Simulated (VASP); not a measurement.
# Yb (Fm-3m) in VASP: further runs

Runs on Yb. Level: r2SCAN. Tasks: single point.

Everything below comes from runs of VASP 6.6.1. Logs are shortened: lines on timing, memory, paths and dates and some standing lists are left out, and cuts for length are marked.

### 1 The cell of the first run

It takes space group Fm-3m (No. 225, cubic). The conventional cell has a = 5.219 Å, b = 5.219 Å, c = 5.219 Å, α = 90.00°, β = 90.00°, γ = 90.00°. Within 4.8 Å of Yb (site symmetry m-3m) lie 12 Yb at 3.69 Å.

### 2 Single point, r2SCAN

POSCAR reads:

```
Yb
1.0
    0.0000000000      2.6096620394      2.6096620394
    2.6096620394      0.0000000000      2.6096620394
    2.6096620394      2.6096620394      0.0000000000
Yb
1
Direct
    0.0000000000      0.0000000000      0.0000000000
```

INCAR.step1 reads:

```
SYSTEM = Yb
PREC     = Accurate       ! precision mode
ENCUT    = 520            ! plane-wave cutoff, eV
ISMEAR   = 0              ! smearing method
SIGMA    = 0.03           ! smearing width, eV
LREAL    = .False.        ! projectors in reciprocal space
LASPH    = .True.         ! aspherical terms in the spheres
NELM     = 60             ! most SCF steps
NBANDS   = 18             ! bands
GGA      = PE             ! functional
ALGO     = Normal         ! electronic algorithm
EDIFF    = 1E-4           ! SCF threshold, eV
LWAVE    = .True.         ! write WAVECAR
LCHARG   = .False.        ! write CHGCAR
```

INCAR.step2 reads:

```
SYSTEM = Yb
PREC     = Accurate       ! precision mode
ENCUT    = 520            ! plane-wave cutoff, eV
EDIFF    = 1E-6           ! SCF threshold, eV
ISMEAR   = 0              ! smearing method
SIGMA    = 0.03           ! smearing width, eV
LREAL    = .False.        ! projectors in reciprocal space
LASPH    = .True.         ! aspherical terms in the spheres
NELM     = 60             ! most SCF steps
ALGO     = Normal         ! electronic algorithm
ISIF     = 2              ! what is computed and relaxed
LWAVE    = .False.        ! write WAVECAR
LCHARG   = .False.        ! write CHGCAR
METAGGA  = R2SCAN         ! meta-GGA
LMIXTAU  = .True.       
NBANDS   = 18             ! bands
ISTART   = 1
```

KPOINTS reads:

```
Automatic mesh
0
Gamma
  10 10 10
  0 0 0
```

Potentials or basis: VASP PAW PBE potentials, release 64 (Yb).

On the command line:

```sh
> cat potpaw_PBE.64/Yb/POTCAR > POTCAR
> cp INCAR.step1 INCAR
> mpirun -np 1 vasp_std > vasp.out
> cp INCAR.step2 INCAR
> mpirun -np 1 vasp_std > vasp.out
```

OUTCAR:

```text
SYSTEM = Yb
   PREC = Accurate
   ENCUT = 520
   EDIFF = 1E-6
   ISMEAR = 0
   LREAL = .False.
   LASPH = .True.
   NELM = 60
   ISIF = 2
   METAGGA = R2SCAN
   ISTART = 1

 ion  position               nearest neighbor table
   1  0.000  0.000  0.000-

  LATTYP: Found a face centered cubic cell.
 ALAT       =     5.2193240788

  Lattice vectors:

 A1 = (   0.0000000000,   2.6096620394,   2.6096620394)
 A2 = (   2.6096620394,   0.0000000000,   2.6096620394)
 A3 = (   2.6096620394,   2.6096620394,   0.0000000000)

Analysis of symmetry for initial positions (statically):
=====================================================================
 Subroutine PRICEL returns:
 Original cell was already a primitive cell.

 Routine SETGRP: Setting up the symmetry group for a
 face centered cubic supercell.

 Subroutine GETGRP returns: Found 48 space group operations
 (whereof 48 operations were pure point group operations)
 out of a pool of 48 trial point group operations.

The static configuration has the point symmetry O_h .

Analysis of symmetry for dynamics (positions and initial velocities):
=====================================================================
 Subroutine PRICEL returns:
 Original cell was already a primitive cell.

 Routine SETGRP: Setting up the symmetry group for a
 face centered cubic supercell.

 Subroutine GETGRP returns: Found 48 space group operations
 (whereof 48 operations were pure point group operations)
 out of a pool of 48 trial point group operations.

The dynamic configuration has the point symmetry O_h .

 Subroutine INISYM returns: Found 48 space group operations
 (whereof 48 operations are pure point group operations),
 and found     1 'primitive' translations

----------------------------------------------------------------------------------------

                                     Primitive cell

  volume of cell :      35.5454

  direct lattice vectors                    reciprocal lattice vectors
     0.000000000  2.609662039  2.609662039    -0.191595690  0.191595690  0.191595690
     2.609662039  0.000000000  2.609662039     0.191595690 -0.191595690  0.191595690
     2.609662039  2.609662039  0.000000000     0.191595690  0.191595690 -0.191595690

  length of vectors
     3.690619449  3.690619449  3.690619449     0.331853470  0.331853470  0.331853470

  position of ions in fractional coordinates (direct lattice)
     0.000000000  0.000000000  0.000000000

  ion indices of the primitive-cell ions
   primitive index   ion index
                 1           1

----------------------------------------------------------------------------------------

 KPOINTS: Automatic mesh

Automatic generation of k-mesh.
 Grid dimensions read from file:
 generate k-points for:   10   10   10

 Generating k-lattice:

  Cartesian coordinates                     Fractional coordinates (reciprocal lattice)
    -0.019159569  0.019159569  0.019159569     0.100000000  0.000000000  0.000000000
     0.019159569 -0.019159569  0.019159569     0.000000000  0.100000000  0.000000000
     0.019159569  0.019159569 -0.019159569     0.000000000  0.000000000  0.100000000

  Length of vectors
     0.033185347  0.033185347  0.033185347

  Shift w.r.t. Gamma in fractional coordinates (k-lattice)
     0.000000000  0.000000000  0.000000000

 Subroutine IBZKPT returns following result:
 ===========================================

 Found     47 irreducible k-points:

 Following reciprocal coordinates:
            Coordinates               Weight
  0.000000  0.000000  0.000000      1.000000
  0.100000  0.000000  0.000000      8.000000
  0.200000  0.000000  0.000000      8.000000
  0.300000  0.000000  0.000000      8.000000
  0.400000  0.000000  0.000000      8.000000
  0.500000  0.000000  0.000000      4.000000
[... 16 lines left out ...]
  0.300000  0.300000  0.000000      6.000000
  0.400000  0.300000  0.000000     24.000000
 [... further k-points ...]
   k-points           NKPTS =     47   k-points in BZ     NKDIM =     47   number of bands    NBANDS=     18
   number of dos      NEDOS =    301   number of ions     NIONS =      1
   total plane-waves  NPLWV =  21952
   dimension x,y,z NGX =    28 NGY =   28 NGZ =   28
   dimension x,y,z NGXF=    56 NGYF=   56 NGZF=   56
   ions per type =               1
   NGX,Y,Z   is equivalent  to a cutoff of  12.61, 12.61, 12.61 a.u.
   NGXF,Y,Z  is equivalent  to a cutoff of  25.23, 25.23, 25.23 a.u.
 SYSTEM =  Yb
   PREC   = accura    normal or accurate (medium, high low for compatibility)
   ISTART =      1    job   : 0-new  1-cont  2-samecut
   ICHARG =      0    charge: 1-file 2-atom 10-const
   ISPIN  =      1    spin polarized calculation?
   LNONCOLLINEAR =      F non collinear calculations
   LSORBIT =      F    spin-orbit coupling
   LASPH  =      T    aspherical Exc in radial PAW
   ENCUT  =  520.0 eV  38.22 Ry    6.18 a.u.   6.86  6.86  6.86*2*pi/ulx,y,z
   NELM   =     60;   NELMIN=  2; NELMDL=  0     # of ELM steps
   EDIFF  = 0.1E-05   stopping-criterion for ELM
   LREAL  =      F    real-space projection
   EDIFFG = 0.1E-04   stopping-criterion for IOM
   NSW    =      0    number of steps for IOM
   IBRION =     -1    ionic relax: 0-MD 1-quasi-New 2-CG
   NFREE  =      0    steps in history (QN), initial steepest desc. (CG)
   ISIF   =      2    stress and relaxation
   ISYM   =      2    0-nonsym 1-usesym 2-fastsym
   POTIM  = 0.5000    time-step for ionic-motion
   TEBEG  =    0.0;   TEEND  =   0.0 temperature during run
   PSTRESS=    0.0 pullay stress
   NELECT =      24.0000    total number of electrons
   NUPDOWN=      -1.0000    fix difference up-down
   EMIN   =  10.00;   EMAX   =-10.00  energy-range for DOS
   EFERMI =   0.00;   METHOD = LEGACY
   ISMEAR =     0;   SIGMA  =   0.03  broadening in eV -4-tet -1-fermi 0-gaus
   EFERMI_NEDOS =   21; number of points for ismear=-14 and -15
   IALGO  =     38    algorithm
   IMIX   =      4    mixing-type and parameters
     AMIX     =   0.40;   BMIX     =  1.00
     AMIX_MAG =   1.60;   BMIX_MAG =  1.00
  volume/ion in A,a.u.               =      35.55       239.87
  Fermi-wavevector in a.u.,A,eV,Ry     =   1.436209  2.714041 28.064687  2.062696
  Thomas-Fermi vector in A             =   2.555423
   LORBIT       =      0    0 simple, 1 ext, 2 COOP (PROOUT), +10 PAW based schemes
   METAGGA = R2SCAN    functional components
   LHFCALC =     F    Hartree Fock is set to
   AEXX    =    0.0000 exact exchange contribution
   IVDW    =     0    specifies the selected vdW correction
   LEPSILON=     F    determine dielectric tensor
   LRPA    =     F    only Hartree local field effects (RPA)
 non-spin polarized calculation
 Gauss-broadening in eV      SIGMA  =   0.03
  energy-cutoff  :      520.00
  volume of cell :       35.55
 maximum number of plane-waves:       982
   NGX = 13   NGY = 13   NGZ = 13

 number of electron      24.0000014 magnetization

 Free energy of the ion-electron system (eV)
  ---------------------------------------------------
  ext. energy  EPLUGINS =         0.00000000
  ---------------------------------------------------
  free energy    TOTEN  =       -35.53123719 eV

  energy without entropy =      -35.53055011  energy(sigma->0) =      -35.53089365

 E-fermi :   1.5716     XC(G=0): -10.1842

 val. band max:        1.5593146531   @ k =  -0.3000   0.4000   0.2000
 cond. band min:       1.5838884271   @ k =  -0.4000   0.3000   0.0000
 fundamental gap:      0.0245737740
 Fermi energy:         1.5716023040

 k-point     1 :       0.0000    0.0000    0.0000
  band No.  band energies     occupation
      1     -51.7613      2.00000
      2     -23.3177      2.00000
      3     -23.3175      2.00000
      4     -23.3175      2.00000
      5      -3.8275      2.00000
      6       1.1437      2.00000
[... 10 lines left out ...]
     17       6.9818      0.00000
     18      11.4965      0.00000

 k-point     2 :       0.1000    0.0000    0.0000
  band No.  band energies     occupation
      1     -51.7595      2.00000
      2     -23.3528      2.00000
      3     -23.3222      2.00000
      4     -23.3220      2.00000
      5      -3.5851      2.00000
      6       1.1461      2.00000
[... 10 lines left out ...]
     17       6.8331      0.00000
     18      12.0771      0.00000

 k-point     3 :       0.2000    0.0000    0.0000
  band No.  band energies     occupation
      1     -51.7549      2.00000
      2     -23.4439      2.00000
      3     -23.3340      2.00000
      4     -23.3339      2.00000
      5      -2.8971      2.00000
      6       1.1537      2.00000
[... 10 lines left out ...]
     17       6.7353      0.00000
     18      11.7806      0.00000

 k-point     4 :       0.3000    0.0000    0.0000
  band No.  band energies     occupation
      1     -51.7491      2.00000
      2     -23.5538      2.00000
      3     -23.3486      2.00000
      4     -23.3484      2.00000
      5      -1.8888      2.00000
      6       1.1639      2.00000
[... 10 lines left out ...]
     17       7.2437      0.00000
     18      10.6926      0.00000

 k-point     5 :       0.4000    0.0000    0.0000
  band No.  band energies     occupation
      1     -51.7445      2.00000
      2     -23.6408      2.00000
      3     -23.3603      2.00000
      4     -23.3601      2.00000
      5      -0.8154      2.00000
      6       1.1564      2.00000
[... 10 lines left out ...]
     17       8.0957      0.00000
     18       9.9958      0.00000

 k-point     6 :       0.5000    0.0000    0.0000
  band No.  band energies     occupation
      1     -51.7427      2.00000
      2     -23.6736      2.00000
      3     -23.3648      2.00000
      4     -23.3646      2.00000
      5      -0.2462      2.00000
      6       1.1313      2.00000
[... 10 lines left out ...]
     17       8.5615      0.00000
     18       9.7430      0.00000

 k-point     7 :       0.1000    0.1000    0.0000
  band No.  band energies     occupation
      1     -51.7589      2.00000
      2     -23.3520      2.00000
      3     -23.3299      2.00000
      4     -23.3298      2.00000
      5      -3.5046      2.00000
      6       1.1469      2.00000
[... 10 lines left out ...]
     17       7.1115      0.00000
     18      12.2998      0.00000

 k-point     8 :       0.2000    0.1000    0.0000
  band No.  band energies     occupation
      1     -51.7552      2.00000
      2     -23.4195      2.00000
      3     -23.3443      2.00000
      4     -23.3388      2.00000
      5      -2.9653      2.00000
      6       1.1532      2.00000
[... 10 lines left out ...]
     17       7.2004      0.00000
     18      12.6841      0.00000
[... 229 lines left out ...]
     17       8.6587      0.00000
     18       9.4168      0.00000

 k-point    20 :      -0.4000    0.2000    0.0000
  band No.  band energies     occupation
      1     -51.7402      2.00000
      2     -23.6262      2.00000
      3     -23.4536      2.00000
      4     -23.3825      2.00000
      5       0.4696      2.00000
      6       1.1276      2.00000
[... 10 lines left out ...]
     17       8.3126      0.00000
     18       9.8126      0.00000

 k-point    21 :      -0.3000    0.2000    0.0000
  band No.  band energies     occupation
      1     -51.7427      2.00000
      2     -23.5893      2.00000
      3     -23.4496      2.00000
      4     -23.3650      2.00000
      5      -0.4370      2.00000
      6       1.1604      2.00000
[... 10 lines left out ...]
     17       8.9271      0.00000
     18      10.2993      0.00000

 k-point    22 :      -0.2000    0.2000    0.0000
  band No.  band energies     occupation
      1     -51.7471      2.00000
      2     -23.5363      2.00000
      3     -23.4159      2.00000
      4     -23.3468      2.00000
      5      -1.5149      2.00000
      6       1.1746      2.00000
[... 10 lines left out ...]
     17       8.3333      0.00000
     18      11.5456      0.00000

 k-point    23 :       0.3000    0.3000    0.0000
  band No.  band energies     occupation
      1     -51.7451      2.00000
      2     -23.5424      2.00000
      3     -23.4013      2.00000
      4     -23.4012      2.00000
      5      -1.3008      2.00000
      6       1.1883      2.00000
[... 10 lines left out ...]
     17       7.9555      0.00000
     18      13.2732      0.00000

 k-point    24 :       0.4000    0.3000    0.0000
  band No.  band energies     occupation
      1     -51.7414      2.00000
      2     -23.5888      2.00000
      3     -23.4267      2.00000
      4     -23.4156      2.00000
      5      -0.5202      2.00000
      6       1.1813      2.00000
[... 10 lines left out ...]
     17       8.4404      0.00000
     18      10.9896      0.00000

 [... further k-points ...]

------------------------ aborting loop because EDIFF is reached ----------------------------------------

  FORCE on cell =-STRESS in cart. coord.  units (eV):
  Direction    XX          YY          ZZ          XY          YZ          ZX
  --------------------------------------------------------------------------------------
  -------------------------------------------------------------------------------------
  Total       -0.1207399     -0.1207399     -0.1207399     -0.0000000     -0.0000000      0.0000000
  in kB       -5.4422506     -5.4422506     -5.4422506     -0.0000000     -0.0000000      0.0000000
  external PRESSURE =      -5.4422506 kB  Pullay stress =       0.0000000 kB

 VOLUME and BASIS-vectors are now :
 -----------------------------------------------------------------------------
  energy-cutoff  :      520.00
  volume of cell :       35.55
      direct lattice vectors                 reciprocal lattice vectors
     0.000000000  2.609662039  2.609662039    -0.191595690  0.191595690  0.191595690
     2.609662039  0.000000000  2.609662039     0.191595690 -0.191595690  0.191595690
     2.609662039  2.609662039  0.000000000     0.191595690  0.191595690 -0.191595690

 POSITION                                       TOTAL-FORCE (eV/Angst)
 -----------------------------------------------------------------------------------
      0.00000      0.00000      0.00000         0.000000     -0.000000      0.000000
 -----------------------------------------------------------------------------------
    total drift:                               -0.000000     -0.000000     -0.000000

  FREE ENERGIE OF THE ION-ELECTRON SYSTEM (eV)
  ---------------------------------------------------
  free  energy   TOTEN  =       -35.5312371939 eV

  energy  without entropy=      -35.5305501138  energy(sigma->0) =      -35.53089365
```

Wall time 2.6 min (1 thread of Intel Xeon 6975P-C (Granite Rapids), shared host); peak memory 0.2 GiB.

What came out:

| Quantity | Value |
| --- | --- |
| Free energy | -35.5312 eV |
| Pressure | -0.5 GPa |

Caveat: the PAW data sets were made with another functional, which shifts forces and pressure a little; spin-orbit coupling is left out, which moves the levels of the heavy elements. Spin polarisation is off, so any magnetic state and its effect on volume and gap are missing.

### 3 Single point, r2SCAN

POSCAR is that of step 2.

INCAR.step1 reads:

```
SYSTEM = Yb
ALGO = Normal
EDIFF = 1E-4
ENCUT = 520
GGA = PE
ISMEAR = 0
LASPH = .True.
LCHARG = .False.
LREAL = .False.
LWAVE = .True.
NBANDS = 18
NELM = 80
PREC = Accurate
SIGMA = 0.1
```

INCAR.step2 reads:

```
SYSTEM = Yb
ALGO = Normal
EDIFF = 1E-6
ENCUT = 520
ISIF = 2
ISMEAR = 0
ISTART = 1
LASPH = .True.
LCHARG = .True.
LELF = .True.
LMIXTAU = .True.
LREAL = .False.
LVHAR = .True.
LWAVE = .False.
METAGGA = R2SCAN
NBANDS = 18
NELM = 80
PREC = Accurate
SIGMA = 0.1
```

KPOINTS reads:

```
k-points
0
Gamma
  10 10 10
  0 0 0
```

Potentials or basis: VASP PAW PBE potentials, release 64 (Yb).

On the command line:

```sh
> cat potpaw_PBE.64/Yb/POTCAR > POTCAR
> cp INCAR.step1 INCAR
> mpirun -np 1 vasp_std > vasp.out
> cp INCAR.step2 INCAR
> mpirun -np 1 vasp_std > vasp.out
```

It took 2 min on 1 thread of Intel Xeon 6975P-C (Granite Rapids), shared host; peak memory 0.19 GiB.

It converged, with:

| Item | Value |
| --- | --- |
| Free energy | -35.5336 eV |
| Pressure | 0.4 GPa |

Levels at points of the mesh, in eV from the Fermi level:
```tsv
k point	band 10	band 11	band 12	band 13	band 14	band 15
(0.00, 0.00, 0.00)	-0.31	-0.31	-0.31	3.18	3.18	3.18
(0.50, 0.00, 0.00)	-0.30	-0.28	-0.28	0.27	2.91	2.91
(0.50, 0.50, 0.00)	-0.29	-0.29	-0.27	0.16	1.73	7.00
```

Caveat: the PAW data sets were made with another functional, which shifts forces and pressure a little; spin-orbit coupling is left out, which moves the levels of the heavy elements. Spin polarisation is off, so any magnetic state and its effect on volume and gap are missing.
